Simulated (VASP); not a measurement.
# CdF2 (Fm-3m) in VASP: single point with PBE+D3(BJ)

Aim: the single point of CdF2 with PBE+D3(BJ).

Program: VASP 6.6.1. These are calculated values, not measurements. Logs are shortened: lines on timing, memory, paths and dates and some standing lists are left out, and cuts for length are marked.

**1. The cell of the first run**

The structure is cubic, space group Fm-3m (No. 225). The conventional cell has a = 5.401 Å, b = 5.401 Å, c = 5.401 Å, α = 90.00°, β = 90.00°, γ = 90.00°. Cd (site symmetry m-3m) has 8 F at 2.34 Å within 3.1 Å. F (site symmetry -43m) has 4 Cd at 2.34 Å and 6 F at 2.70 Å within 3.1 Å.

**2. Single point, PBE+D3(BJ)**

INCAR reads:

```
SYSTEM = CdF2
PREC = Accurate ; ENCUT = 600
EDIFF = 1E-6 ; ISMEAR = 0
SIGMA = 0.1 ; LREAL = .False.
LASPH = .True. ; NELM = 120
ALGO = Normal ; ISIF = 2
LWAVE = .False. ; LCHARG = .True.
GGA = PE ; IVDW = 12
LELF = .True. ; LVHAR = .True.
NBANDS = 20 ; GGA_COMPAT = .False.
```

KPOINTS reads:

```
Automatic mesh
0
Gamma
  6 6 6
  0 0 0
```

POSCAR reads:

```
CdF2
1.0
    0.0000000000      2.7005188900      2.7005188900
    2.7005188900      0.0000000000      2.7005188900
    2.7005188900      2.7005188900      0.0000000000
Cd F
1 2
Direct
    0.0000000000      0.0000000000      0.0000000000
    0.2500000000      0.2500000000      0.2500000000
    0.7500000000      0.7500000000      0.7500000000
```

Potentials or basis: VASP PAW PBE potentials, release 64 (Cd, F).

The run is started by

```sh
$ cat potpaw_PBE.64/Cd/POTCAR potpaw_PBE.64/F/POTCAR > POTCAR
$ mpirun -np 1 vasp_std > vasp.out
```

OUTCAR:

```text
SYSTEM = CdF2
   PREC = Accurate
   ENCUT = 600
   EDIFF = 1E-6
   ISMEAR = 0
   LREAL = .False.
   LASPH = .True.
   NELM = 120
   ISIF = 2
   GGA = PE
   IVDW = 12
 IVDW          = 12

 ion  position               nearest neighbor table
   1  0.000  0.000  0.000-   2 2.34   3 2.34   3 2.34   3 2.34   3 2.34   2 2.34   2 2.34   2 2.34

   2  0.250  0.250  0.250-   1 2.34   1 2.34   1 2.34   1 2.34
   3  0.750  0.750  0.750-   1 2.34   1 2.34   1 2.34   1 2.34

  LATTYP: Found a face centered cubic cell.
 ALAT       =     5.4010377800

  Lattice vectors:

 A1 = (   0.0000000000,   2.7005188900,   2.7005188900)
 A2 = (   2.7005188900,   0.0000000000,   2.7005188900)
 A3 = (   2.7005188900,   2.7005188900,   0.0000000000)

Analysis of symmetry for initial positions (statically):
=====================================================================
 Subroutine PRICEL returns:
 Original cell was already a primitive cell.

 Routine SETGRP: Setting up the symmetry group for a
 face centered cubic supercell.

 Subroutine GETGRP returns: Found 48 space group operations
 (whereof 48 operations were pure point group operations)
 out of a pool of 48 trial point group operations.

The static configuration has the point symmetry O_h .

Analysis of symmetry for dynamics (positions and initial velocities):
=====================================================================
 Subroutine PRICEL returns:
 Original cell was already a primitive cell.

 Routine SETGRP: Setting up the symmetry group for a
 face centered cubic supercell.

 Subroutine GETGRP returns: Found 48 space group operations
 (whereof 48 operations were pure point group operations)
 out of a pool of 48 trial point group operations.

The dynamic configuration has the point symmetry O_h .

 Subroutine INISYM returns: Found 48 space group operations
 (whereof 48 operations are pure point group operations),
 and found     1 'primitive' translations

----------------------------------------------------------------------------------------

                                     Primitive cell

  volume of cell :      39.3887

  direct lattice vectors                    reciprocal lattice vectors
     0.000000000  2.700518890  2.700518890    -0.185149603  0.185149603  0.185149603
     2.700518890  0.000000000  2.700518890     0.185149603 -0.185149603  0.185149603
     2.700518890  2.700518890  0.000000000     0.185149603  0.185149603 -0.185149603

  length of vectors
     3.819110440  3.819110440  3.819110440     0.320688519  0.320688519  0.320688519

  position of ions in fractional coordinates (direct lattice)
     0.000000000  0.000000000  0.000000000
     0.250000000  0.250000000  0.250000000
     0.750000000  0.750000000  0.750000000

  ion indices of the primitive-cell ions
   primitive index   ion index
                 1           1
                 2           2
                 3           3

----------------------------------------------------------------------------------------

 KPOINTS: Automatic mesh

Automatic generation of k-mesh.
 Grid dimensions read from file:
 generate k-points for:    6    6    6

 Generating k-lattice:

  Cartesian coordinates                     Fractional coordinates (reciprocal lattice)
    -0.030858267  0.030858267  0.030858267     0.166666667  0.000000000  0.000000000
     0.030858267 -0.030858267  0.030858267     0.000000000  0.166666667  0.000000000
     0.030858267  0.030858267 -0.030858267     0.000000000  0.000000000  0.166666667

  Length of vectors
     0.053448087  0.053448087  0.053448087

  Shift w.r.t. Gamma in fractional coordinates (k-lattice)
     0.000000000  0.000000000  0.000000000

 Subroutine IBZKPT returns following result:
 ===========================================

 Found     16 irreducible k-points:

 Following reciprocal coordinates:
            Coordinates               Weight
  0.000000  0.000000  0.000000      1.000000
  0.166667  0.000000  0.000000      8.000000
  0.333333  0.000000  0.000000      8.000000
  0.500000  0.000000  0.000000      4.000000
  0.166667  0.166667  0.000000      6.000000
  0.333333  0.166667  0.000000     24.000000
[... 8 lines left out ...]
 -0.333333  0.333333  0.166667     24.000000
 -0.333333  0.500000  0.166667     12.000000
   k-points           NKPTS =     16   k-points in BZ     NKDIM =     16   number of bands    NBANDS=     20
   number of dos      NEDOS =    301   number of ions     NIONS =      3
   total plane-waves  NPLWV =  32768
   dimension x,y,z NGX =    32 NGY =   32 NGZ =   32
   dimension x,y,z NGXF=    64 NGYF=   64 NGZF=   64
   ions per type =               1   2
   NGX,Y,Z   is equivalent  to a cutoff of  13.93, 13.93, 13.93 a.u.
   NGXF,Y,Z  is equivalent  to a cutoff of  27.86, 27.86, 27.86 a.u.
 SYSTEM =  CdF2
   PREC   = accura    normal or accurate (medium, high low for compatibility)
   ISTART =      0    job   : 0-new  1-cont  2-samecut
   ICHARG =      2    charge: 1-file 2-atom 10-const
   ISPIN  =      1    spin polarized calculation?
   LNONCOLLINEAR =      F non collinear calculations
   LSORBIT =      F    spin-orbit coupling
   LASPH  =      T    aspherical Exc in radial PAW
   ENCUT  =  600.0 eV  44.10 Ry    6.64 a.u.   7.63  7.63  7.63*2*pi/ulx,y,z
   NELM   =    120;   NELMIN=  2; NELMDL= -5     # of ELM steps
   EDIFF  = 0.1E-05   stopping-criterion for ELM
   LREAL  =      F    real-space projection
   EDIFFG = 0.1E-04   stopping-criterion for IOM
   NSW    =      0    number of steps for IOM
   IBRION =     -1    ionic relax: 0-MD 1-quasi-New 2-CG
   NFREE  =      0    steps in history (QN), initial steepest desc. (CG)
   ISIF   =      2    stress and relaxation
   ISYM   =      2    0-nonsym 1-usesym 2-fastsym
   POTIM  = 0.5000    time-step for ionic-motion
   TEBEG  =    0.0;   TEEND  =   0.0 temperature during run
   PSTRESS=    0.0 pullay stress
   NELECT =      26.0000    total number of electrons
   NUPDOWN=      -1.0000    fix difference up-down
   EMIN   =  10.00;   EMAX   =-10.00  energy-range for DOS
   EFERMI =   0.00;   METHOD = LEGACY
   ISMEAR =     0;   SIGMA  =   0.10  broadening in eV -4-tet -1-fermi 0-gaus
   EFERMI_NEDOS =   21; number of points for ismear=-14 and -15
   IALGO  =     38    algorithm
   IMIX   =      4    mixing-type and parameters
     AMIX     =   0.40;   BMIX     =  1.00
     AMIX_MAG =   1.60;   BMIX_MAG =  1.00
  volume/ion in A,a.u.               =      13.13        88.60
  Fermi-wavevector in a.u.,A,eV,Ry     =   1.425417  2.693648 27.644519  2.031815
  Thomas-Fermi vector in A             =   2.545804
   LORBIT       =      0    0 simple, 1 ext, 2 COOP (PROOUT), +10 PAW based schemes
   GGA     = PE    functional components
   LHFCALC =     F    Hartree Fock is set to
   AEXX    =    0.0000 exact exchange contribution
   IVDW    =    12    specifies the selected vdW correction
   LEPSILON=     F    determine dielectric tensor
   LRPA    =     F    only Hartree local field effects (RPA)
 non-spin polarized calculation
 Gauss-broadening in eV      SIGMA  =   0.10
  energy-cutoff  :      600.00
  volume of cell :       39.39
 maximum number of plane-waves:      1363
 NGX is ok and might be reduce to    32

 number of electron      25.9999990 magnetization

 Free energy of the ion-electron system (eV)
  ---------------------------------------------------
  ext. energy  EPLUGINS =         0.00000000
  ---------------------------------------------------
  free energy    TOTEN  =       -10.87373939 eV

  energy without entropy =      -10.87373939  energy(sigma->0) =      -10.87373939

 E-fermi :  -0.8505     XC(G=0): -10.3724

 val. band max:       -1.3881144481   @ k =  -0.3333   0.5000   0.1667
 cond. band min:       1.6750828148   @ k =   0.0000   0.0000   0.0000
 fundamental gap:      3.0631972629
 Fermi energy:        -0.8504769438

 k-point     1 :       0.0000    0.0000    0.0000
  band No.  band energies     occupation
      1     -22.1339      2.00000
      2     -21.0487      2.00000
      3      -6.9615      2.00000
      4      -6.9615      2.00000
      5      -6.9615      2.00000
      6      -5.7850      2.00000
[... 12 lines left out ...]
     19      18.4795      0.00000
     20      18.4795      0.00000

 k-point     2 :       0.1667    0.0000    0.0000
  band No.  band energies     occupation
      1     -22.0489      2.00000
      2     -21.1243      2.00000
      3      -6.8632      2.00000
      4      -6.8632      2.00000
      5      -6.6781      2.00000
      6      -5.8108      2.00000
[... 12 lines left out ...]
     19      17.8496      0.00000
     20      17.8496      0.00000

 k-point     3 :       0.3333    0.0000    0.0000
  band No.  band energies     occupation
      1     -21.8344      2.00000
      2     -21.3160      2.00000
      3      -6.6898      2.00000
      4      -6.6898      2.00000
      5      -5.9954      2.00000
      6      -5.7892      2.00000
[... 12 lines left out ...]
     19      17.0622      0.00000
     20      17.8802      0.00000

 k-point     4 :       0.5000    0.0000    0.0000
  band No.  band energies     occupation
      1     -21.6046      2.00000
      2     -21.5322      2.00000
      3      -6.6291      2.00000
      4      -6.6291      2.00000
      5      -5.7155      2.00000
      6      -5.7155      2.00000
[... 12 lines left out ...]
     19      16.7673      0.00000
     20      17.3289      0.00000

 k-point     5 :       0.1667    0.1667    0.0000
  band No.  band energies     occupation
      1     -22.0244      2.00000
      2     -21.1438      2.00000
      3      -6.8092      2.00000
      4      -6.8092      2.00000
      5      -6.6110      2.00000
      6      -5.9289      2.00000
[... 12 lines left out ...]
     19      18.7467      0.00000
     20      19.1010      0.00000

 k-point     6 :       0.3333    0.1667    0.0000
  band No.  band energies     occupation
      1     -21.8653      2.00000
      2     -21.2799      2.00000
      3      -6.6243      2.00000
      4      -6.6236      2.00000
      5      -6.1089      2.00000
      6      -6.0362      2.00000
[... 12 lines left out ...]
     19      18.3987      0.00000
     20      20.1117      0.00000

 k-point     7 :       0.5000    0.1667    0.0000
  band No.  band energies     occupation
      1     -21.6454      2.00000
      2     -21.4790      2.00000
      3      -6.5531      2.00000
      4      -6.5047      2.00000
      5      -5.8738      2.00000
      6      -5.7258      2.00000
[... 12 lines left out ...]
     19      17.6012      0.00000
     20      19.9843      0.00000

 k-point     8 :      -0.3333    0.1667    0.0000
  band No.  band energies     occupation
      1     -21.7132      2.00000
      2     -21.4178      2.00000
      3      -6.5981      2.00000
      4      -6.5163      2.00000
      5      -5.8839      2.00000
      6      -5.7800      2.00000
[... 12 lines left out ...]
     19      16.7530      0.00000
     20      19.9933      0.00000

 k-point     9 :      -0.1667    0.1667    0.0000
  band No.  band energies     occupation
      1     -21.9255      2.00000
      2     -21.2314      2.00000
      3      -6.7308      2.00000
      4      -6.7076      2.00000
      5      -6.2932      2.00000
      6      -5.9088      2.00000
[... 12 lines left out ...]
     19      16.8483      0.00000
     20      19.6864      0.00000

 k-point    10 :       0.3333    0.3333    0.0000
  band No.  band energies     occupation
      1     -21.7952      2.00000
      2     -21.3262      2.00000
      3      -6.4090      2.00000
      4      -6.3840      2.00000
      5      -6.3840      2.00000
      6      -5.8842      2.00000
[... 12 lines left out ...]
     19      18.9033      0.00000
     20      19.4741      0.00000

 k-point    11 :       0.5000    0.3333    0.0000
  band No.  band energies     occupation
      1     -21.6718      2.00000
      2     -21.4286      2.00000
      3      -6.5661      2.00000
      4      -6.2025      2.00000
      5      -6.0690      2.00000
      6      -5.7243      2.00000
[... 12 lines left out ...]
     19      19.0099      0.00000
     20      19.4725      0.00000

 k-point    12 :      -0.3333    0.3333    0.0000
  band No.  band energies     occupation
      1     -21.5622      2.00000
      2     -21.5424      2.00000
      3      -6.5039      2.00000
      4      -6.2355      2.00000
      5      -5.9021      2.00000
      6      -5.7834      2.00000
[... 12 lines left out ...]
     19      18.0461      0.00000
     20      20.3315      0.00000

 k-point    13 :       0.5000    0.5000    0.0000
  band No.  band energies     occupation
      1     -21.6749      2.00000
      2     -21.4139      2.00000
      3      -6.7426      2.00000
      4      -6.0269      2.00000
      5      -6.0269      2.00000
      6      -5.6718      2.00000
[... 12 lines left out ...]
     19      18.0141      0.00000
     20      20.0374      0.00000

 k-point    14 :       0.5000    0.3333    0.1667
  band No.  band energies     occupation
      1     -21.7192      2.00000
      2     -21.3999      2.00000
      3      -6.5031      2.00000
      4      -6.3670      2.00000
      5      -6.1229      2.00000
      6      -5.7873      2.00000
[... 12 lines left out ...]
     19      17.9395      0.00000
     20      19.9793      0.00000

 k-point    15 :      -0.3333    0.3333    0.1667
  band No.  band energies     occupation
      1     -21.5614      2.00000
      2     -21.5432      2.00000
      3      -6.4503      2.00000
      4      -6.2661      2.00000
      5      -5.9259      2.00000
      6      -5.8523      2.00000
[... 12 lines left out ...]
     19      17.5463      0.00000
     20      20.4135      0.00000

 k-point    16 :      -0.3333    0.5000    0.1667
  band No.  band energies     occupation
      1     -21.6115      2.00000
      2     -21.4810      2.00000
      3      -6.5214      2.00000
      4      -6.0231      2.00000
      5      -5.9628      2.00000
      6      -5.8915      2.00000
[... 12 lines left out ...]
     19      18.8397      0.00000
     20      19.2703      0.00000

------------------------ aborting loop because EDIFF is reached ----------------------------------------

 Edisp (eV)   -0.49858

 E8    (eV) :    -0.1885

  FORCE on cell =-STRESS in cart. coord.  units (eV):
  Direction    XX          YY          ZZ          XY          YZ          ZX
  --------------------------------------------------------------------------------------
  -------------------------------------------------------------------------------------
  Total       0.75985     0.75985     0.75985     0.00000     0.00000    -0.00000
  in kB      30.90769    30.90769    30.90769     0.00000     0.00000    -0.00000
  external pressure =       30.91 kB  Pullay stress =        0.00 kB

 VOLUME and BASIS-vectors are now :
 -----------------------------------------------------------------------------
  energy-cutoff  :      600.00
  volume of cell :       39.39
      direct lattice vectors                 reciprocal lattice vectors
     0.000000000  2.700518890  2.700518890    -0.185149603  0.185149603  0.185149603
     2.700518890  0.000000000  2.700518890     0.185149603 -0.185149603  0.185149603
     2.700518890  2.700518890  0.000000000     0.185149603  0.185149603 -0.185149603

 POSITION                                       TOTAL-FORCE (eV/Angst)
 -----------------------------------------------------------------------------------
      0.00000      0.00000      0.00000        -0.000000      0.000000      0.000000
      1.35026      1.35026      1.35026        -0.000000     -0.000000     -0.000000
      4.05078      4.05078      4.05078         0.000000      0.000000      0.000000
 -----------------------------------------------------------------------------------
    total drift:                                0.000000     -0.000000      0.000000

  FREE ENERGIE OF THE ION-ELECTRON SYSTEM (eV)
  ---------------------------------------------------
  free  energy   TOTEN  =       -11.3723215266 eV

  energy  without entropy=      -11.3723215266  energy(sigma->0) =      -11.37232153
```

It took 20 s on 1 thread of Intel Xeon (Emerald Rapids), shared host; peak memory 0.19 GiB.

What came out:

* Free energy: -11.3723 eV
* Pressure: 3.1 GPa
* Band gap on the k mesh: 3.06 eV (least direct gap 3.55 eV)
* Dispersion energy per atom: -0.166 eV

Caveat: the cell stands under pressure.
